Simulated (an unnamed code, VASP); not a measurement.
## C in VASP and in the unnamed code

The input INCAR:

```
PREC = Accurate
ENCUT = 520
EDIFF = 1E-6
ISMEAR = 0
SIGMA = 0.05
LREAL = F
LASPH = T
NELM = 100
ALGO = Normal
ISIF = 2
LWAVE = F
LCHARG = F
GGA = PS
IVDW = 12
NBANDS = 11
```

The input KPOINTS:

```
Automatic mesh
0
Gamma
  15 15 15
```

File POSCAR:

```
C
1.0
    1.2290461105      0.7095901028      3.2829684898
   -1.2290461105      0.7095901028      3.2829684898
    0.0000000000     -1.4191802055      3.2829684898
C
2
Direct
    0.1648540538      0.1648540538      0.1507614107
    0.8351459462      0.8351459462      0.8492385893
```

Input for the unnamed code:

```yaml
crystal:
  lattice:
    - [1.2290461105, 0.7095901028, 3.2829684898]
    - [-1.2290461105, 0.7095901028, 3.2829684898]
    - [0.0, -1.4191802055, 3.2829684898]
  atoms:
    - { symbol: C, position: [0.1648540538, 0.1648540538, 0.1507614107] }
    - { symbol: C, position: [0.8351459462, 0.8351459462, 0.8492385893] }
basis:
  ecutwfc: 520.0
kpoints:
  mp_grid: { grid: [15, 15, 15] }
hamiltonian:
  xc: pbesol
  pseudopotentials: { kind: paw, paw: { folder: soft_1 } }
  dispersion: d3bj
scf:
  occupations: { method: gaussian, width: 0.05 }
output:
  forces: true
  stress: true
  eigenvalues: true
```

Change from the starting cell: mode 4 frozen in at -0.063 Å and mode 6 at +0.020 Å (largest displacements).

Alike in both runs: task single point; functional PBEsol; dispersion D3(BJ); k mesh 15 × 15 × 15; occupations gaussian, width 0.05 eV; no spin polarisation.

```csv
,VASP,unnamed code
version,VASP 6.6.1,unnamed code
potentials or method,"VASP PAW PBE potentials, release 64 (C)","scalar-relativistic, plane waves, PAW"
plane-wave cutoff (eV),520,520
valence electrons in the cell,8,8
```

VASP gave:

| Quantity | Value |
| --- | --- |
| gap on the k mesh at the Fermi level (eV) | 0.51 |
| least direct gap on the mesh (eV) | 0.58 |
| pressure (GPa) | 0.3 |
| traceless stress, the component that is largest in VASP (GPa) | 6.08 |
| rms of the force components (eV/Å) | 1.676 |

Estimate the unnamed code's values.

gap on the k mesh at the Fermi level (eV): 0.50; least direct gap on the mesh (eV): 0.58; pressure (GPa): -0.4; traceless stress, the component that is largest in VASP (GPa): 5.57; rms of the force components (eV/Å): 1.678.

VASP's potentials were made for PBE, not for PBEsol, and the unnamed code warns of the same on its side. Atom by atom the forces differ by 0.008 eV/Å (rms over components).

How long it took:

|  | VASP | unnamed code |
| --- | --- | --- |
| wall time | not given | 9.2 s |
| run on | 1 core | 1 thread |
| processor | Intel Xeon 6975P-C (Granite Rapids) | AMD EPYC 7R43 (Zen 3) |
| launch command | `mpirun -np 1 vasp_std > vasp.out` | `dft run input.yaml --threads 1 --pin off --max-ram 2048MiB --backend cpu --events-out ev --progress --plain --runs-dir out` |

Each time is that of a single run on a host shared with other jobs, which can slow it. A run may also have computed things that aren't shown. The unnamed code was a development build. These times show the scale of the cost.
